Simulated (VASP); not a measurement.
# AlGaAs2 (P-4m2) in VASP: notebook, part 2 of 2

VASP 6.6.1. The steps go on from the part before.

### Step 3. G0W0 quasiparticle levels, PBE

POSCAR

```
AlGaAs2
1.0
    4.0155116269      0.0000000000      0.0000000000
    0.0000000000      4.0155116269      0.0000000000
    0.0000000000      0.0000000000      5.6623033954
Al As Ga
1 2 1
Direct
    0.0000000000      0.0000000000      0.0000000000
    0.0000000000      0.5000000000      0.2492713590
    0.5000000000      0.0000000000      0.7507286410
    0.5000000000      0.5000000000      0.5000000000
```

INCAR.step1

```
SYSTEM = AlGaAs2
  PREC = Accurate
  ENCUT = 500
  EDIFF = 1E-8
  ISMEAR = 0
  SIGMA = 0.01
  LREAL = .FALSE.
  LASPH = .TRUE.
  NELM = 100
  ALGO = Normal
  LWAVE = .TRUE.
  LCHARG = .FALSE.
  GGA = PE
```

INCAR.step2

```
SYSTEM = AlGaAs2
  PREC = Accurate
  ENCUT = 500
  EDIFF = 1E-8
  ISMEAR = 0
  SIGMA = 0.01
  LREAL = .FALSE.
  LASPH = .TRUE.
  NELM = 1
  ALGO = Exact
  LWAVE = .TRUE.
  LCHARG = .FALSE.
  GGA = PE
  NBANDS = 252
  LOPTICS = .TRUE.
  ISTART = 1
```

INCAR.step3

```
SYSTEM = AlGaAs2
  PREC = Accurate
  ENCUT = 500
  EDIFF = 1E-8
  ISMEAR = 0
  SIGMA = 0.01
  LREAL = .FALSE.
  LASPH = .TRUE.
  ALGO = EVGW0
  LWAVE = .FALSE.
  LCHARG = .FALSE.
  GGA = PE
  NELMGW = 1
  NBANDS = 252
  ENCUTGW = 60
  NOMEGA = 48
  PRECFOCK = Fast
  ISTART = 1
  NBANDSGW = 21
```

KPOINTS

```
Automatic mesh
0
G
  2 2 2
  0 0 0
```

Potentials or basis: VASP PAW PBE potentials, release 64 (Al_GW, As_GW, Ga_d_GW).

The run is started by

```console
$ cat potpaw_PBE.64/Al_GW/POTCAR potpaw_PBE.64/As_GW/POTCAR potpaw_PBE.64/Ga_d_GW/POTCAR > POTCAR
$ cp INCAR.step1 INCAR
$ mpirun -np 1 vasp_std > vasp.out
$ cp INCAR.step2 INCAR
$ mpirun -np 1 vasp_std > vasp.out
$ cp INCAR.step3 INCAR
$ mpirun -np 1 vasp_std > vasp.out
```

OUTCAR:

```text
SYSTEM = AlGaAs2
   PREC = Accurate
   ENCUT = 500
   EDIFF = 1E-8
   ISMEAR = 0
   LREAL = .FALSE.
   LASPH = .TRUE.
   GGA = PE
   NELMGW = 1
   ENCUTGW = 60
   PRECFOCK = Fast
   ISTART = 1

 ion  position               nearest neighbor table
   1  0.000  0.000  0.000-   2 2.45   3 2.45   2 2.45   3 2.45
   2  0.000  0.500  0.249-   1 2.45   1 2.45   4 2.46   4 2.46
   3  0.500  0.000  0.751-   1 2.45   1 2.45   4 2.46   4 2.46
   4  0.500  0.500  0.500-   2 2.46   3 2.46   3 2.46   2 2.46

  LATTYP: Found a simple tetragonal cell.
 ALAT       =     4.0155116269
 C/A-ratio  =     1.4101075832

  Lattice vectors:

 A1 = (   4.0155116269,   0.0000000000,   0.0000000000)
 A2 = (   0.0000000000,   4.0155116269,   0.0000000000)
 A3 = (   0.0000000000,   0.0000000000,   5.6623033954)

Analysis of symmetry for initial positions (statically):
=====================================================================
 Subroutine PRICEL returns:
 Original cell was already a primitive cell.

 Routine SETGRP: Setting up the symmetry group for a
 simple tetragonal supercell.

 Subroutine GETGRP returns: Found  8 space group operations
[... 122 lines left out ...]
     AMIX_MAG =   1.60;   BMIX_MAG =  1.00
  volume/ion in A,a.u.               =      22.83       154.03
  Fermi-wavevector in a.u.,A,eV,Ry     =   1.077063  2.035353 15.783629  1.160064
  Thomas-Fermi vector in A             =   2.212964
   LORBIT       =      0    0 simple, 1 ext, 2 COOP (PROOUT), +10 PAW based schemes
   GGA     = PE    functional components
   LHFCALC =     T    Hartree Fock is set to
   PRECFOCK=fast      Normal, Fast or Accurate (Low or Medium for compatibility)
   ENCUT4O =  -1.0   cutoff for four orbital integrals eV
   NKREDX  =     1    reduce k-point grid by
   NKREDY  =     1    reduce k-point grid by
   NKREDZ  =     1    reduce k-point grid by
   AEXX    =    1.0000 exact exchange contribution
   HFSCREEN=    0.0000 screening length (either q_TF or 0.3 A-1)
   HFSCREENC=   0.0000 screening length for correlation (either q_TF or 0.3 A-1)
   ENCUTFOCK=  -1.0 apply spherical cutoff to Coloumb kernel
   IVDW    =     0    specifies the selected vdW correction
   LEPSILON=     F    determine dielectric tensor
   LRPA    =     F    only Hartree local field effects (RPA)
   LRPAFORCE           =     F    calculate RPA forces
   ENCUTGW             =  60.0    cutoff for response function in eV
   ENCUTGWSOFT         =  48.0    soft cutoff for Coulomb kernel in GW response function in eV
   ENCUTLF             =  -1.0    cutoff for local field effects
   NELMGW              =     1    number of iterations in solving QP/BSE equation
   NELMHF              =     1    number of iterations in the inner HF iteration
   NKREDLFX            =     1    NKREDLFY  =   1   NKREDLFZ  =   1
 non-spin polarized calculation
 Gauss-broadening in eV      SIGMA  =   0.01
  energy-cutoff  :      500.00
  volume of cell :       91.30
 maximum number of plane-waves:      2348
 NGX is ok and might be reduce to    30
  NGX = 16; NGY = 16; NGZ = 24
   NGX = 15   NGY = 15   NGZ = 21
 maximum number of plane-waves:       104
 NGX is ok and might be reduce to    12

 QP shifts <psi_nk| G(iteration)W_0 |psi_nk>: iteration 1
 for sc-GW calculations column KS-energies equals QP-energies in previous step
 and V_xc(KS)=  KS-energies - (<T + V_ion + V_H > + <T+V_H+V_ion>^1  + <V_x>^1)

 k-point   1 :       0.0000    0.0000    0.0000
  band No.  KS-energies  QP-energies   sigma(KS)   V_xc(KS)     V^pw_x(r,r')   Z            occupation Imag(sigma)

      1     -11.0837     -14.2440     -26.1964     -21.5388     -34.7932       0.6785       2.0000       0.2983
      2     -11.0413     -14.3126     -26.5543     -21.7699     -35.1628       0.6837       2.0000       0.2887
      3     -11.0413     -14.3126     -26.5543     -21.7699     -35.1628       0.6837       2.0000       0.2887
      4     -11.0174     -14.2549     -26.5419     -21.7735     -35.0952       0.6790       2.0000       0.2559
      5     -10.9522     -14.2389     -26.6296     -21.8288     -35.2211       0.6846       2.0000       0.2577
      6      -8.5497      -8.7863     -11.3731     -11.0049     -17.9246       0.6426       2.0000       1.0536
[... 138 lines left out ...]
     20       9.4225       9.3487      -9.0319      -8.9358      -4.1941       0.7674       0.0000      -0.1834
     21       9.9625       9.8060      -8.7707      -8.5659      -3.9549       0.7638       0.0000      -0.1650
```

OUTCAR.step1:

```text
SYSTEM = AlGaAs2
   PREC = Accurate
   ENCUT = 500
   EDIFF = 1E-8
   ISMEAR = 0
   LREAL = .FALSE.
   LASPH = .TRUE.
   NELM = 100
[... 327 lines left out ...]
      0.00000      2.00776      1.41145         0.000000      0.000000     -0.281159
      2.00776      0.00000      4.25085         0.000000      0.000000      0.281159
      2.00776      2.00776      2.83115         0.000000     -0.000000      0.000000
 -----------------------------------------------------------------------------------
    total drift:                                0.000000      0.000000      0.000000

  FREE ENERGIE OF THE ION-ELECTRON SYSTEM (eV)
  ---------------------------------------------------
  free  energy   TOTEN  =       -15.9873394687 eV

  energy  without entropy=      -15.9873394687  energy(sigma->0) =      -15.98733947
```

OUTCAR.step2:

```text
SYSTEM = AlGaAs2
   PREC = Accurate
   ENCUT = 500
   EDIFF = 1E-8
[... 713 lines left out ...]
  --------------------------------------------------------------------------------------------------------------
     0.00000    77.33493    77.33493    67.61790    -0.00000     0.00000    -0.00000
     1.43923    -0.49317    -0.49317    -3.01255    -0.00000     0.00000     0.00000
     2.87845    26.05341    26.05341    19.03918    -0.00000    -0.00000     0.00000
     4.31768   -38.23671   -38.23671   -17.58019    -0.00000    -0.00000    -0.00000
     5.75691   -24.29566   -24.29566   -17.72803    -0.00000    -0.00000    -0.00000
     7.19614    -8.75215    -8.75215    -5.63779    -0.00000    -0.00000     0.00000
[... 92 lines left out ...]
   141.04426     0.97339     0.97339     0.97739    -0.00000     0.00000    -0.00000
   142.48349     0.97398     0.97398     0.97790    -0.00000     0.00000    -0.00000
```

It took 4 min on 1 thread of Intel Xeon Platinum 8488C (Sapphire Rapids), shared host; peak memory 1.1 GiB.

Results:

| Quantity | Value |
| --- | --- |
| Band gap on the k mesh, mean-field level | 1.02 eV, indirect (least direct gap 1.02 eV) |
| Quasiparticle gap | 1.49 eV |
| Least direct quasiparticle gap | 1.80 eV |

Caveat: the k points lie up to 0.78 Å⁻¹ apart; bands, screening cutoff and mesh are small and nothing is extrapolated, so the quasiparticle values aren't converged. A k mesh can miss the band edges.
